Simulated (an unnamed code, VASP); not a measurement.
CuF in VASP and in the unnamed code

The input INCAR:

```
SYSTEM = CuF
ALGO = Normal ; EDIFF = 1E-7
EDIFFG = -0.01 ; ENCUT = 820
GGA = PE ; GGA_COMPAT = .FALSE.
IBRION = 2 ; ISIF = 3
ISMEAR = 0 ; LASPH = .TRUE.
LCHARG = .FALSE. ; LREAL = .FALSE.
LWAVE = .FALSE. ; NELM = 120
NELMIN = 4 ; NSW = 100
PREC = Accurate ; SIGMA = 0.02
```

Contents of KPOINTS:

```
k-points
0
G
  10 10 10
  0 0 0
```

The input POSCAR:

```
CuF
1.0
   -2.0719310043      2.0719310043      1.8670545203
    2.0719310043     -2.0719310043      1.8670545203
    2.0719310043      2.0719310043     -1.8670545203
Cu F
1 1
Direct
    0.0000000000      0.0000000000      0.0000000000
    0.5000000000      0.5000000000      0.0000000000
```

Input for the unnamed code:

```yaml
crystal:
  lattice:
    - [-2.0719310043, 2.0719310043, 1.8670545203]
    - [2.0719310043, -2.0719310043, 1.8670545203]
    - [2.0719310043, 2.0719310043, -1.8670545203]
  atoms:
    - { symbol: Cu, position: [0.0, 0.0, 0.0] }
    - { symbol: F, position: [0.5, 0.5, 0.0] }
basis:
  ecutwfc: 420
kpoints:
  mp_grid: { grid: [10, 10, 10] }
hamiltonian:
  xc: pbe
scf:
  occupations: { method: gaussian, width: 0.02 }
output:
  forces: true
  stress: true
  eigenvalues: true
relax:
  adjacent_minimum: "off"
  f_tol: 0.01
  max_steps: 80
  cell: { stress_tol: 0.05 }
```

Alike in both runs: task relaxation of cell and atoms; functional PBE; k mesh 10 × 10 × 10; occupations gaussian, width 0.02 eV; no spin polarisation.

```csv
,VASP,unnamed code
version,VASP 6.6.1,unnamed code
potentials or method,"VASP PAW PBE potentials, release 64 (Cu_sv_GW, F)","scalar-relativistic, plane waves, PAW"
plane-wave cutoff (eV),820,420
valence electrons in the cell,26,26
```

```csv
,VASP,unnamed code,unnamed code less VASP
"gap on the k mesh at the Fermi level, each at its own relaxed structure (eV)",0.54,0.67,+0.133
relaxed volume (Å³/atom),15.55,16.42,+0.865
relaxed length of the cell vector where the two differ most in proportion (Å),3.437,3.505,+0.0678
```

One of these differences is far larger than is usual between the two programs; its cause wasn't traced.

Run times:

- unnamed code: 20 s of wall time on 1 thread of an Arm Neoverse V2, started by `dft run input.yaml --threads 1 --pin off --max-ram 2560MiB --backend cpu --events-out ev --progress --plain --runs-dir out`.

Each run was timed once on a host shared with other jobs, which can slow it. The unnamed code's time covers its whole relaxation, of 8 steps. The unnamed code was a development build.
